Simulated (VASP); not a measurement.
# CdTe (F-43m) in VASP: elastic constants with PBE

Aim: the elastic constants of CdTe with PBE.

Everything below comes from runs of VASP 6.6.1. Logs are shortened: lines on timing, memory, paths and dates and some standing lists are left out, and cuts for length are marked.

**1. The cell of the first run**

The structure is cubic, space group F-43m (No. 216). The conventional cell has a = 6.618 Å, b = 6.618 Å, c = 6.618 Å, α = 90.00°, β = 90.00°, γ = 90.00°. Within 3.8 Å of Cd (site symmetry -43m) lie 4 Te at 2.87 Å. Within 3.8 Å of Te (site symmetry -43m) lie 4 Cd at 2.87 Å.

**2. Elastic constants, PBE**

Input file INCAR:

```
PREC = Accurate
ENCUT = 600
EDIFF = 1E-8
ISMEAR = 0
SIGMA = 0.01
LREAL = False
LASPH = True
NELM = 60
ALGO = Normal
ISIF = 3
LWAVE = False
LCHARG = True
GGA = PE
NBANDS = 16
IBRION = 6
NFREE = 2
POTIM = 0.015
NSW = 1
```

Input file KPOINTS:

```
regular mesh
0
Gamma
  6 6 6
```

Input file POSCAR:

```
CdTe
1.0
    0.0000000000      3.3090490153      3.3090490153
    3.3090490153      0.0000000000      3.3090490153
    3.3090490153      3.3090490153      0.0000000000
Cd Te
1 1
Direct
    0.0000000000      0.0000000000      0.0000000000
    0.2500000000      0.2500000000      0.2500000000
```

Potentials or basis: VASP PAW PBE potentials, release 64 (Cd, Te).

Command:

```sh
cat potpaw_PBE.64/Cd/POTCAR potpaw_PBE.64/Te/POTCAR > POTCAR
mpirun -np 1 vasp_std > vasp.out
```

OUTCAR:

```text
PREC = Accurate
   ENCUT = 600
   EDIFF = 1E-8
   ISMEAR = 0
   LREAL = False
   LASPH = True
   NELM = 60
   ISIF = 3
   GGA = PE
   IBRION = 6
   NFREE = 2
   POTIM = 0.015
   NSW = 1

 ion  position               nearest neighbor table
   1  0.000  0.000  0.000-   2 2.87   2 2.87   2 2.87   2 2.87
   2  0.250  0.250  0.250-   1 2.87   1 2.87   1 2.87   1 2.87

  LATTYP: Found a face centered cubic cell.
 ALAT       =     6.6180980306

  Lattice vectors:

 A1 = (   0.0000000000,   3.3090490153,   3.3090490153)
 A2 = (   3.3090490153,   0.0000000000,   3.3090490153)
 A3 = (   3.3090490153,   3.3090490153,   0.0000000000)

Analysis of symmetry for initial positions (statically):
=====================================================================
 Subroutine PRICEL returns:
 Original cell was already a primitive cell.

 Routine SETGRP: Setting up the symmetry group for a
 face centered cubic supercell.

 Subroutine GETGRP returns: Found 24 space group operations
 (whereof 24 operations were pure point group operations)
 out of a pool of 48 trial point group operations.

The static configuration has the point symmetry T_d .

Analysis of symmetry for dynamics (positions and initial velocities):
=====================================================================
 Subroutine PRICEL returns:
 Original cell was already a primitive cell.

 Routine SETGRP: Setting up the symmetry group for a
 face centered cubic supercell.

 Subroutine GETGRP returns: Found 24 space group operations
 (whereof 24 operations were pure point group operations)
 out of a pool of 48 trial point group operations.

The dynamic configuration has the point symmetry T_d .

 Subroutine INISYM returns: Found 24 space group operations
 (whereof 24 operations are pure point group operations),
 and found     1 'primitive' translations

[... 775 lines left out ...]
      3      -6.2252      2.00000
      4      -6.0885      2.00000
      5      -6.0679      2.00000
      6      -5.7491      2.00000
[... 8 lines left out ...]
     15      11.6716      0.00000
     16      12.0226      0.00000

 [... further k-points ...]

------------------------ aborting loop because EDIFF is reached ----------------------------------------

  FORCE on cell =-STRESS in cart. coord.  units (eV):
  Direction    XX          YY          ZZ          XY          YZ          ZX
  --------------------------------------------------------------------------------------
  -------------------------------------------------------------------------------------
  Total        0.0393510      0.0405820      0.0405820      0.0000000      0.0697946      0.0000000
  in kB        0.8700154      0.8972315      0.8972315      0.0000000      1.5430960      0.0000000
  external PRESSURE =       0.8881594 kB  Pullay stress =       0.0000000 kB
[... 17 lines left out ...]
  FREE ENERGIE OF THE ION-ELECTRON SYSTEM (eV)
  ---------------------------------------------------
  free  energy   TOTEN  =        -4.8062924815 eV

  energy  without entropy=       -4.8062924815  energy(sigma->0) =       -4.80629248

 INTERNAL STRAIN TENSORS FROM STRAINED CELLS
 ============================================

 INTERNAL STRAIN TENSOR FOR ION    1 for displacements in x,y,z  (eV/Angst):
          X           Y           Z          XY          YZ          ZX
  --------------------------------------------------------------------------------
  x     0.00000     0.00000     0.00000     0.00000     4.65025     0.00000
  y    -0.00000     0.00000     0.00000     0.00000    -0.00000     4.65021
  z    -0.00000    -0.00000     0.00000     4.65036    -0.00000     0.00000

 INTERNAL STRAIN TENSORS FROM DISPLACED ATOMS
 ============================================

 INTERNAL STRAIN TENSOR FOR ION    1 for displacements in x,y,z  (eV/Angst):
          X           Y           Z          XY          YZ          ZX
  --------------------------------------------------------------------------------
  x     0.00000     0.00000     0.00000     0.00000     4.65601     0.00000
  y     0.00000     0.00000     0.00000     0.00000     0.00000     4.65601
  z     0.00000     0.00000     0.00000     4.65601     0.00000     0.00000

 INTERNAL STRAIN TENSOR FOR ION    2 for displacements in x,y,z  (eV/Angst):
          X           Y           Z          XY          YZ          ZX
  --------------------------------------------------------------------------------
  x    -0.00000     0.00000     0.00000     0.00000    -4.65428     0.00000
  y     0.00000    -0.00000     0.00000     0.00000     0.00000    -4.65428
  z     0.00000     0.00000    -0.00000    -4.65428     0.00000     0.00000

 Eigenvectors and eigenvalues of the dynamical matrix
 ----------------------------------------------------

   1 f  =    3.934425 THz    24.720720 2PiTHz  131.238285 cm-1    16.271466 meV
             X         Y         Z           dx          dy          dz
      0.000000  0.000000  0.000000     0.000000    0.729273    0.000000
      1.654525  1.654525  1.654525     0.000000   -0.684223    0.000000
[... 21 lines left out ...]
   6 f/i=    0.000776 THz     0.004878 2PiTHz    0.025897 cm-1     0.003211 meV
             X         Y         Z           dx          dy          dz
      0.000000  0.000000  0.000000     0.000000    0.000000   -0.684223
      1.654525  1.654525  1.654525     0.000000    0.000000   -0.729273

--------------------------------------------------------------------------------------------------------

 ELASTIC MODULI CONTR FROM IONIC RELAXATION (kBar)
 Direction    XX          YY          ZZ          XY          YZ          ZX
 --------------------------------------------------------------------------------
 XX          -0.0000      0.0000      0.0000      0.0000     -0.0000      0.0000
 YY           0.0000     -0.0000      0.0000      0.0000      0.0000     -0.0000
 ZZ           0.0000      0.0000     -0.0000     -0.0000      0.0000      0.0000
 XY           0.0000      0.0000     -0.0000   -126.5782     -0.0000      0.0000
 YZ          -0.0000      0.0000      0.0000     -0.0000   -126.5782      0.0000
 ZX           0.0000     -0.0000      0.0000      0.0000      0.0000   -126.5782
 --------------------------------------------------------------------------------

 TOTAL ELASTIC MODULI (kBar)
 Direction    XX          YY          ZZ          XY          YZ          ZX
 --------------------------------------------------------------------------------
 XX         463.8475    300.1189    300.1189      0.0000     -0.0000      0.0000
 YY         300.1189    463.8475    300.1189      0.0000      0.0000     -0.0000
 ZZ         300.1189    300.1189    463.8475     -0.0000      0.0000      0.0000
 XY           0.0000      0.0000     -0.0000    185.6797     -0.0000      0.0000
 YZ          -0.0000      0.0000      0.0000     -0.0000    185.6797      0.0000
 ZX           0.0000     -0.0000      0.0000      0.0000      0.0000    185.6797
 --------------------------------------------------------------------------------
```

OSZICAR:

```text
N       E                     dE             d eps       ncg     rms          rms(c)
DAV:   1     0.107511491100E+03    0.10751E+03   -0.86172E+03   512   0.107E+03
DAV:   2    -0.994874119633E+00   -0.10851E+03   -0.10209E+03   584   0.245E+02
DAV:   3    -0.500488980766E+01   -0.40100E+01   -0.39997E+01   656   0.494E+01
[... 216 lines left out ...]
DAV:   3    -0.480628987521E+01    0.15808E-04   -0.12833E-04  2048   0.735E-02    0.336E-02
DAV:   4    -0.480629176462E+01   -0.18894E-05   -0.11866E-05  1768   0.240E-02    0.139E-02
DAV:   5    -0.480629235671E+01   -0.59209E-06   -0.11198E-06  1816   0.684E-03    0.575E-03
DAV:   6    -0.480629247777E+01   -0.12105E-06   -0.22106E-07  1952   0.280E-03    0.937E-04
DAV:   7    -0.480629248151E+01   -0.37487E-08   -0.18517E-08  1720   0.937E-04
  17 F= -.48062925E+01 E0= -.48062925E+01  d E =-.263606E-39
```

Wall time 6 min (1 thread of Intel Xeon 6975P-C (Granite Rapids), shared host); peak memory 0.36 GiB.

Results:

- Elastic constants C11, C12, C44: 46, 30, 19 GPa
- Voigt bulk modulus: 35 GPa
- Highest phonon frequency at Γ, LO-TO splitting left out: 131 cm⁻¹

Phonon frequencies in cm⁻¹ (negative: imaginary):
| q point | frequencies |
| --- | --- |
| (0.000, 0.000, 0.000) | 0 0 0 131 131 131 |

Elastic tensor in Voigt notation (GPa, in the Cartesian axes of the cell as first typed):
```
46 30 30  0  0  0
30 46 30  0  0  0
30 30 46  0  0  0
 0  0  0 19  0  0
 0  0  0  0 19  0
 0  0  0  0  0 19
```

Clamped-ion elastic tensor (GPa):
```
46 30 30  0  0  0
30 46 30  0  0  0
30 30 46  0  0  0
 0  0  0 31  0  0
 0  0  0  0 31  0
 0  0  0  0  0 31
```

Caveat: spin-orbit coupling is left out, which moves the levels of the heavy elements.
